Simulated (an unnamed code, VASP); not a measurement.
**One calculation of C, two programs**

File INCAR:

```
PREC     = Accurate       # precision mode
ENCUT    = 600            # plane-wave cutoff, eV
EDIFF    = 1E-7           # SCF threshold, eV
ISMEAR   = -1             # smearing method
SIGMA    = 0.05           # smearing width, eV
LREAL    = False          # projectors in reciprocal space
LASPH    = True           # aspherical terms in the spheres
NELM     = 100            # most SCF steps
ALGO     = Normal         # electronic algorithm
ISIF     = 3              # what is computed and relaxed
LWAVE    = False          # write WAVECAR
LCHARG   = False          # write CHGCAR
GGA      = PE             # functional
IBRION   = 2              # ionic algorithm
NSW      = 100            # ionic steps
EDIFFG   = -0.005         # ionic threshold
```

File KPOINTS:

```
regular mesh
0
Gamma
  13 13 13
```

Contents of POSCAR:

```
C
1.0
    0.0000000000      2.2322827293      2.2322827293
    2.2322827293      0.0000000000      2.2322827293
    2.2322827293      2.2322827293      0.0000000000
C
2
Direct
    0.0000000000      0.0000000000      0.0000000000
    0.2500000000      0.2500000000      0.2500000000
```

Input for the unnamed code:

```yaml
crystal:
  lattice:
    - [0.0, 2.2322827293, 2.2322827293]
    - [2.2322827293, 0.0, 2.2322827293]
    - [2.2322827293, 2.2322827293, 0.0]
  atoms:
    - { symbol: C, position: [0.0, 0.0, 0.0] }
    - { symbol: C, position: [0.25, 0.25, 0.25] }
kpoints:
  mp_grid: { grid: [13, 13, 13] }
scf:
  occupations: { method: fermi_dirac, width: 0.05 }
hamiltonian:
  xc: pbe
  pseudopotentials: { kind: paw, paw: { folder: soft_1 } }
output:
  forces: true
  stress: true
relax:
  f_tol: 0.005
  max_steps: 80
  cell: {}
```

Alike in both runs: task relaxation of cell and atoms; functional PBE; k mesh 13 × 13 × 13; occupations fermi-dirac, width 0.05 eV; no spin polarisation.

|  | VASP | unnamed code |
| --- | --- | --- |
| version | VASP 6.6.1 | unnamed code |
| potentials or method | VASP PAW PBE potentials, release 64 (C) | PAW with the unnamed code's earlier generated frozen-core files (soft_1), scalar-relativistic |
| plane-wave cutoff (eV) | 600 | 420 |
| valence electrons in the cell | 8 | 8 |

|  | VASP | unnamed code | unnamed code less VASP |
| --- | --- | --- | --- |
| relaxed volume (Å³/atom) | 5.70 | 5.70 | -0.004 |
| relaxed cell length with the largest relative difference (Å) | 2.526 | 2.526 | -0.0005 |

Noted on VASP's run: the volume moved by over 15 %.

Time and hardware:

|  | unnamed code | VASP |
| --- | --- | --- |
| wall time | 8.2 s | not given |
| run on | 1 thread | 1 core |
| processor | Arm Neoverse V1 | Intel Xeon 8259CL |
| launch command | `dft run input.yaml --threads 1 --pin off --max-ram 2048MiB --backend cpu --events-out ev --progress --plain --runs-dir out` | `mpirun -np 1 vasp_std > vasp.out` |

Each time is that of a single run on a shared host, so it is rough. The unnamed code's time covers its whole relaxation, of 9 steps. The unnamed code was a development build.
